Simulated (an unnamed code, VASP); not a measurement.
**LiHf3As2: VASP beside the unnamed code**

INCAR

```
PREC = Accurate ; ENCUT = 600
EDIFF = 1E-6 ; ISMEAR = 0
SIGMA = 0.1 ; LREAL = False
LASPH = True ; NELM = 80
ALGO = Normal ; ISIF = 3
LWAVE = False ; LCHARG = False
GGA = PE ; IBRION = 2
NSW = 90 ; EDIFFG = -0.04
```

Contents of KPOINTS:

```
regular mesh
0
Gamma
  6 6 4
```

Contents of POSCAR:

```
LiHf3As2
1.0
    5.6213795100      0.0000000000      0.0000000000
   -2.8106897500      4.8682574600      0.0000000000
    0.0000000000      0.0000000000      4.3721938200
Li Hf As
1 3 2
Direct
    0.0000000000      0.0000000000      0.0000000000
    0.5000000000      0.0000000000      0.5000000000
    0.5000000000      0.5000000000      0.5000000000
    0.0000000000      0.5000000000      0.5000000000
    0.3333333300      0.6666666700      0.0000000000
    0.6666666700      0.3333333300      0.0000000000
```

Input for the unnamed code:

```yaml
crystal:
  lattice:
    - [5.62137951, 0.0, 0.0]
    - [-2.81068975, 4.86825746, 0.0]
    - [0.0, 0.0, 4.37219382]
  atoms:
    - { symbol: Li, position: [0.0, 0.0, 0.0] }
    - { symbol: Hf, position: [0.5, 0.0, 0.5] }
    - { symbol: Hf, position: [0.5, 0.5, 0.5] }
    - { symbol: Hf, position: [0.0, 0.5, 0.5] }
    - { symbol: As, position: [0.33333333, 0.66666667, 0.0] }
    - { symbol: As, position: [0.66666667, 0.33333333, 0.0] }
basis:
  ecutwfc: 420
kpoints:
  mp_grid: { grid: [6, 6, 4] }
hamiltonian:
  xc: pbe
scf:
  occupations: { method: gaussian, width: 0.1 }
  lower_state_search: "off"
output:
  forces: true
  stress: true
  eigenvalues: true
relax:
  adjacent_minimum: "off"
  f_tol: 0.04
  max_steps: 70
  cell: { stress_tol: 0.4 }
```

Change from the starting cell: species swapped into the GdAl3Pd2 type (P6/mmm, No. 191).

Alike in both runs: task relaxation of cell and atoms; functional PBE; k mesh 6 × 6 × 4; occupations gaussian, width 0.1 eV; no spin polarisation.

|  | VASP | unnamed code |
| --- | --- | --- |
| version | VASP 6.6.1 | unnamed code |
| potentials or method | VASP PAW PBE potentials, release 64 (Li_sv, Hf_pv, As), cutoff 600 eV | scalar-relativistic, plane waves, PAW |
| valence electrons in the cell | 43 | 111 |

|  | VASP | unnamed code | unnamed code less VASP |
| --- | --- | --- | --- |
| gap on the k mesh at the Fermi level, each at its own relaxed structure (eV) | none | none | - |
| relaxed volume (Å³/atom) | 23.21 | 23.31 | +0.093 |
| relaxed cell length with the largest relative difference (Å) | 6.426 | 6.443 | +0.0174 |

A gap of «none» marks a metal or a gap that the smearing closes. VASP's potentials hold 43 valence electrons a cell and the unnamed code's 111, so a difference there can come from the potentials and not from the codes.

Neither program's run includes spin-orbit coupling. Noted on VASP's run: the cutoff is short for stress, so the pressure is rough; the volume moved by over 15 %.

How long it took:

|  | VASP | unnamed code |
| --- | --- | --- |
| wall time | not given | 82 s |
| run on | 1 core | 1 thread |
| processor | virtual AMD Turin | Intel Xeon Platinum 8375C (Ice Lake) |
| launch command | `mpirun -np 1 vasp_std > vasp.out` | `dft run input.yaml --threads 1 --pin off --max-ram 2048MiB --backend cpu --events-out ev --progress --plain --runs-dir out` |

Each run was timed once on a shared host, so it is rough. The unnamed code's time covers its whole relaxation, of 8 steps. The unnamed code was a development build. These times show the scale of the cost.
